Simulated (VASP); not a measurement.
# In2Te2O (P4/nmm) in VASP: single point with PBE

Aim: the single point of In2Te2O with PBE.

Program: VASP 6.6.1. These are calculated values, not measurements. Logs are shortened: lines on timing, memory, paths and dates and some standing lists are left out, and cuts for length are marked.

### Step 1. The cell of the first run

The structure is tetragonal, space group P4/nmm (No. 129). Conventional cell: a = 4.185 Å, b = 4.185 Å, c = 14.610 Å, α = 90.00°, β = 90.00°, γ = 90.00°. Within 3.7 Å of In (site symmetry 4mm) lie 6 Te at 2.81 to 3.02 Å. Within 3.0 Å of In (site symmetry 4mm) lie 4 O at 2.30 Å. Within 3.8 Å of Te (site symmetry 4mm) lie 6 In at 2.81 to 3.70 Å and 4 O at 3.45 Å. Te (site symmetry 4mm) has 5 In at 3.00 to 3.02 Å and 4 Te at 3.90 Å within 3.9 Å. Within 3.0 Å of O (site symmetry -4m2) lie 4 In at 2.30 Å and 4 O at 2.96 Å.

### Step 2. Single point, PBE

Contents of INCAR:

```
PREC     = Accurate       # precision mode
ENCUT    = 520            # plane-wave cutoff, eV
EDIFF    = 1E-6           # SCF threshold, eV
ISMEAR   = 0              # smearing method
SIGMA    = 0.15           # smearing width, eV
LREAL    = F              # projectors in reciprocal space
LASPH    = T              # aspherical terms in the spheres
NELM     = 100            # most SCF steps
ALGO     = Normal         # electronic algorithm
ISIF     = 2              # what is computed and relaxed
LWAVE    = F              # write WAVECAR
LCHARG   = F              # write CHGCAR
GGA      = PE             # functional
NBANDS   = 55             # bands
```

Contents of KPOINTS:

```
Automatic mesh
0
Gamma
  3 3 1
```

Contents of POSCAR:

```
In2Te2O
1.0
    4.1850147070      0.0000000000      0.0000000000
    0.0000000000      4.1850147070      0.0000000000
    0.0000000000      0.0000000000     14.6099519233
In Te O
4 4 2
Direct
    0.5000000000      0.0000000000      0.6196569270
    0.0000000000      0.5000000000      0.9346695576
    0.5000000000      0.0000000000      0.0653304424
    0.0000000000      0.5000000000      0.3803430730
    0.5000000000      0.0000000000      0.8119388824
    0.0000000000      0.5000000000      0.5867783810
    0.0000000000      0.5000000000      0.1880611176
    0.5000000000      0.0000000000      0.4132216190
    0.5000000000      0.5000000000      0.0000000000
    0.0000000000      0.0000000000      0.0000000000
```

Potentials or basis: VASP PAW PBE potentials, release 64 (In_d, Te, O).

Launch:

```bash
$ cat potpaw_PBE.64/In_d/POTCAR potpaw_PBE.64/Te/POTCAR potpaw_PBE.64/O/POTCAR > POTCAR
$ mpirun -np 1 vasp_std > vasp.out
```

OUTCAR:

```text
PREC = Accurate
   ENCUT = 520
   EDIFF = 1E-6
   ISMEAR = 0
   LREAL = F
   LASPH = T
   NELM = 100
   ISIF = 2
   GGA = PE

 ion  position               nearest neighbor table
   1  0.500  0.000  0.620-   5 2.81   6 3.00   6 3.00   6 3.00   6 3.00   8 3.02
   2  0.000  0.500  0.935-   9 2.30  10 2.30  10 2.30   9 2.30   5 3.46   5 3.46   5 3.46   5 3.46
                             3 3.52   3 3.52   3 3.52   3 3.52   7 3.70
   3  0.500  0.000  0.065-   9 2.30  10 2.30   9 2.30  10 2.30   7 3.46   7 3.46   7 3.46   7 3.46
                             2 3.52   2 3.52   2 3.52   2 3.52   5 3.70
   4  0.000  0.500  0.380-   7 2.81   8 3.00   8 3.00   8 3.00   8 3.00   6 3.02
   5  0.500  0.000  0.812-   1 2.81   2 3.46   2 3.46   2 3.46   2 3.46   3 3.70
   6  0.000  0.500  0.587-   1 3.00   1 3.00   1 3.00   1 3.00   4 3.02
   7  0.000  0.500  0.188-   4 2.81   3 3.46   3 3.46   3 3.46   3 3.46   2 3.70
   8  0.500  0.000  0.413-   4 3.00   4 3.00   4 3.00   4 3.00   1 3.02
   9  0.500  0.500  0.000-   2 2.30   3 2.30   3 2.30   2 2.30
  10  0.000  0.000  0.000-   2 2.30   3 2.30   2 2.30   3 2.30

  LATTYP: Found a simple tetragonal cell.
 ALAT       =     4.1850147070
 C/A-ratio  =     3.4910156705

  Lattice vectors:

 A1 = (   4.1850147070,   0.0000000000,   0.0000000000)
 A2 = (   0.0000000000,   4.1850147070,   0.0000000000)
 A3 = (   0.0000000000,   0.0000000000,  14.6099519233)

Analysis of symmetry for initial positions (statically):
=====================================================================
 Subroutine PRICEL returns:
 Original cell was already a primitive cell.

 Routine SETGRP: Setting up the symmetry group for a
 simple tetragonal supercell.

 Subroutine GETGRP returns: Found 16 space group operations
 (whereof  8 operations were pure point group operations)
 out of a pool of 16 trial point group operations.

The static configuration has the point symmetry D_2d.
 The point group associated with its full space group is D_4h.

Analysis of symmetry for dynamics (positions and initial velocities):
=====================================================================
 Subroutine PRICEL returns:
 Original cell was already a primitive cell.

 Routine SETGRP: Setting up the symmetry group for a
 simple tetragonal supercell.

 Subroutine GETGRP returns: Found 16 space group operations
 (whereof  8 operations were pure point group operations)
 out of a pool of 16 trial point group operations.

The dynamic configuration has the point symmetry D_2d.
 The point group associated with its full space group is D_4h.

 Subroutine INISYM returns: Found 16 space group operations
 (whereof  8 operations are pure point group operations),
 and found     1 'primitive' translations

----------------------------------------------------------------------------------------

                                     Primitive cell

  volume of cell :     255.8838

  direct lattice vectors                    reciprocal lattice vectors
     4.185014707  0.000000000  0.000000000     0.238947786  0.000000000  0.000000000
     0.000000000  4.185014707  0.000000000     0.000000000  0.238947786  0.000000000
     0.000000000  0.000000000 14.609951923     0.000000000  0.000000000  0.068446495

  length of vectors
     4.185014707  4.185014707 14.609951923     0.238947786  0.238947786  0.068446495

  position of ions in fractional coordinates (direct lattice)
     0.500000000  0.000000000  0.619656927
     0.000000000  0.500000000  0.934669558
     0.500000000  0.000000000  0.065330442
     0.000000000  0.500000000  0.380343073
     0.500000000  0.000000000  0.811938882
     0.000000000  0.500000000  0.586778381
     0.000000000  0.500000000  0.188061118
     0.500000000  0.000000000  0.413221619
     0.500000000  0.500000000  0.000000000
     0.000000000  0.000000000  0.000000000

  ion indices of the primitive-cell ions
   primitive index   ion index
                 1           1
                 2           2
                 3           3
                 4           4
                 5           5
                 6           6
                 7           7
                 8           8
                 9           9
                10          10

----------------------------------------------------------------------------------------

 KPOINTS: Automatic mesh

Automatic generation of k-mesh.
 Grid dimensions read from file:
 generate k-points for:    3    3    1

 Generating k-lattice:

  Cartesian coordinates                     Fractional coordinates (reciprocal lattice)
     0.079649262  0.000000000  0.000000000     0.333333333  0.000000000  0.000000000
     0.000000000  0.079649262  0.000000000     0.000000000  0.333333333  0.000000000
     0.000000000  0.000000000  0.068446495     0.000000000  0.000000000  1.000000000

  Length of vectors
     0.079649262  0.079649262  0.068446495

  Shift w.r.t. Gamma in fractional coordinates (k-lattice)
     0.000000000  0.000000000  0.000000000

 Subroutine IBZKPT returns following result:
 ===========================================

 Found      3 irreducible k-points:

 Following reciprocal coordinates:
            Coordinates               Weight
  0.000000  0.000000  0.000000      1.000000
  0.333333  0.000000  0.000000      4.000000
  0.333333  0.333333  0.000000      4.000000
   k-points           NKPTS =      3   k-points in BZ     NKDIM =      3   number of bands    NBANDS=     55
   number of dos      NEDOS =    301   number of ions     NIONS =     10
   total plane-waves  NPLWV = 114688
   dimension x,y,z NGX =    32 NGY =   32 NGZ =  112
   dimension x,y,z NGXF=    64 NGYF=   64 NGZF=  224
   ions per type =               4   4   2
   NGX,Y,Z   is equivalent  to a cutoff of  12.71, 12.71, 12.74 a.u.
   NGXF,Y,Z  is equivalent  to a cutoff of  25.42, 25.42, 25.49 a.u.
 SYSTEM =  unknown system
   PREC   = accura    normal or accurate (medium, high low for compatibility)
   ISTART =      0    job   : 0-new  1-cont  2-samecut
   ICHARG =      2    charge: 1-file 2-atom 10-const
   ISPIN  =      1    spin polarized calculation?
   LNONCOLLINEAR =      F non collinear calculations
   LSORBIT =      F    spin-orbit coupling
   LASPH  =      T    aspherical Exc in radial PAW
   ENCUT  =  520.0 eV  38.22 Ry    6.18 a.u.   7.78  7.78 27.16*2*pi/ulx,y,z
   NELM   =    100;   NELMIN=  2; NELMDL= -5     # of ELM steps
   EDIFF  = 0.1E-05   stopping-criterion for ELM
   LREAL  =      F    real-space projection
   EDIFFG = 0.1E-04   stopping-criterion for IOM
   NSW    =      0    number of steps for IOM
   IBRION =     -1    ionic relax: 0-MD 1-quasi-New 2-CG
   NFREE  =      0    steps in history (QN), initial steepest desc. (CG)
   ISIF   =      2    stress and relaxation
   ISYM   =      2    0-nonsym 1-usesym 2-fastsym
   POTIM  = 0.5000    time-step for ionic-motion
   TEBEG  =    0.0;   TEEND  =   0.0 temperature during run
   PSTRESS=    0.0 pullay stress
   NELECT =      88.0000    total number of electrons
   NUPDOWN=      -1.0000    fix difference up-down
   EMIN   =  10.00;   EMAX   =-10.00  energy-range for DOS
   EFERMI =   0.00;   METHOD = LEGACY
   ISMEAR =     0;   SIGMA  =   0.15  broadening in eV -4-tet -1-fermi 0-gaus
   EFERMI_NEDOS =   21; number of points for ismear=-14 and -15
   IALGO  =     38    algorithm
   IMIX   =      4    mixing-type and parameters
     AMIX     =   0.40;   BMIX     =  1.00
     AMIX_MAG =   1.60;   BMIX_MAG =  1.00
  volume/ion in A,a.u.               =      25.59       172.68
  Fermi-wavevector in a.u.,A,eV,Ry     =   1.146977  2.167473 17.899237  1.315557
  Thomas-Fermi vector in A             =   2.283659
   LORBIT       =      0    0 simple, 1 ext, 2 COOP (PROOUT), +10 PAW based schemes
   GGA     = PE    functional components
   LHFCALC =     F    Hartree Fock is set to
   AEXX    =    0.0000 exact exchange contribution
   IVDW    =     0    specifies the selected vdW correction
   LEPSILON=     F    determine dielectric tensor
   LRPA    =     F    only Hartree local field effects (RPA)
 non-spin polarized calculation
 Gauss-broadening in eV      SIGMA  =   0.15
  energy-cutoff  :      520.00
  volume of cell :      255.88
 maximum number of plane-waves:      6902
 NGX is ok and might be reduce to    32

 number of electron      88.0000009 magnetization

 Free energy of the ion-electron system (eV)
  ---------------------------------------------------
  ext. energy  EPLUGINS =         0.00000000
  ---------------------------------------------------
  free energy    TOTEN  =       -36.88992986 eV

  energy without entropy =      -36.81610448  energy(sigma->0) =      -36.85301717

 E-fermi :   6.1461     XC(G=0):  -9.5925

 val. band max:        6.0992706235   @ k =   0.3333   0.0000   0.0000
 cond. band min:       6.2380866653   @ k =   0.0000   0.0000   0.0000
 fundamental gap:      0.1388160418
 Fermi energy:         6.1460773933

 k-point     1 :       0.0000    0.0000    0.0000
  band No.  band energies     occupation
      1     -12.5776      2.00000
      2     -12.0097      2.00000
      3      -8.8484      2.00000
      4      -8.7672      2.00000
      5      -8.7050      2.00000
      6      -8.7000      2.00000
[... 47 lines left out ...]
     54      11.5808      0.00000
     55      11.5808      0.00000

 k-point     2 :       0.3333    0.0000    0.0000
  band No.  band energies     occupation
      1     -12.3698      2.00000
      2     -12.0827      2.00000
      3      -8.7960      2.00000
      4      -8.7537      2.00000
      5      -8.7293      2.00000
      6      -8.7286      2.00000
[... 47 lines left out ...]
     54      10.6461      0.00000
     55      11.5008      0.00000

 k-point     3 :       0.3333    0.3333    0.0000
  band No.  band energies     occupation
      1     -12.2271      2.00000
      2     -12.0820      2.00000
      3      -8.8400      2.00000
      4      -8.8255      2.00000
      5      -8.7350      2.00000
      6      -8.7316      2.00000
[... 47 lines left out ...]
     54      11.3306      0.00000
     55      11.8577      0.00000

------------------------ aborting loop because EDIFF is reached ----------------------------------------

  FORCE on cell =-STRESS in cart. coord.  units (eV):
  Direction    XX          YY          ZZ          XY          YZ          ZX
  --------------------------------------------------------------------------------------
  -------------------------------------------------------------------------------------
  Total        0.2970619      0.2970619      0.0558074      0.0000000      0.0000000      0.0000000
  in kB        1.8600080      1.8600080      0.3494293      0.0000000      0.0000000      0.0000000
  external PRESSURE =       1.3564817 kB  Pullay stress =       0.0000000 kB

 VOLUME and BASIS-vectors are now :
 -----------------------------------------------------------------------------
  energy-cutoff  :      520.00
  volume of cell :      255.88
      direct lattice vectors                 reciprocal lattice vectors
     4.185014707  0.000000000  0.000000000     0.238947786  0.000000000  0.000000000
     0.000000000  4.185014707  0.000000000     0.000000000  0.238947786  0.000000000
     0.000000000  0.000000000 14.609951923     0.000000000  0.000000000  0.068446495

 POSITION                                       TOTAL-FORCE (eV/Angst)
 -----------------------------------------------------------------------------------
      2.09251      0.00000      9.05316         0.000000     -0.000000     -0.004028
      0.00000      2.09251     13.65548         0.000000     -0.000000     -0.023432
      2.09251      0.00000      0.95447         0.000000     -0.000000      0.023432
      0.00000      2.09251      5.55679        -0.000000      0.000000      0.004028
      2.09251      0.00000     11.86239         0.000000      0.000000      0.000838
      0.00000      2.09251      8.57280         0.000000      0.000000      0.005331
      0.00000      2.09251      2.74756         0.000000     -0.000000     -0.000838
      2.09251      0.00000      6.03715         0.000000     -0.000000     -0.005331
      2.09251      2.09251      0.00000         0.000000     -0.000000      0.000000
      0.00000      0.00000      0.00000         0.000000     -0.000000      0.000000
 -----------------------------------------------------------------------------------
    total drift:                                0.000000      0.000000      0.000000

  FREE ENERGIE OF THE ION-ELECTRON SYSTEM (eV)
  ---------------------------------------------------
  free  energy   TOTEN  =       -36.8899298578 eV

  energy  without entropy=      -36.8161044759  energy(sigma->0) =      -36.85301717
```

It took 2.2 min on 1 thread of Intel Xeon 8259CL, shared host; peak memory 0.31 GiB.

What came out:

| Quantity | Value |
| --- | --- |
| Free energy | -36.8899 eV |
| Pressure | 0.1 GPa |
| Largest force | 0.023 eV/Å |
| Band gap on the k mesh | zero (bands 44 and 45 overlap by 0.19 eV) |

Forces on the atoms (eV/Å):
```
In   0.000  0.000 -0.004
In   0.000  0.000 -0.023
In   0.000  0.000  0.023
In   0.000  0.000  0.004
Te   0.000  0.000  0.001
Te   0.000  0.000  0.005
Te   0.000  0.000 -0.001
Te   0.000  0.000 -0.005
O    0.000  0.000  0.000
O    0.000  0.000  0.000
```

Stress tensor (GPa, compression positive):
```
0.19 0.00 0.00
0.00 0.19 0.00
0.00 0.00 0.03
```

Levels at points of the mesh, in eV from the Fermi level:
| k point | band 42 | band 43 | band 44 | band 45 | band 46 | band 47 |
| --- | --- | --- | --- | --- | --- | --- |
| (0.00, 0.00, 0.00) | -0.40 | -0.40 | -0.24 | -0.24 | 0.09 | 0.65 |

Caveat: the k points lie up to 0.50 Å⁻¹ apart; semilocal functionals underestimate gaps, and a narrow one can read as zero; spin-orbit coupling is left out, which moves the levels of the heavy elements.

The gap in the log of VASP goes by the Fermi energy; the results here count the filled bands.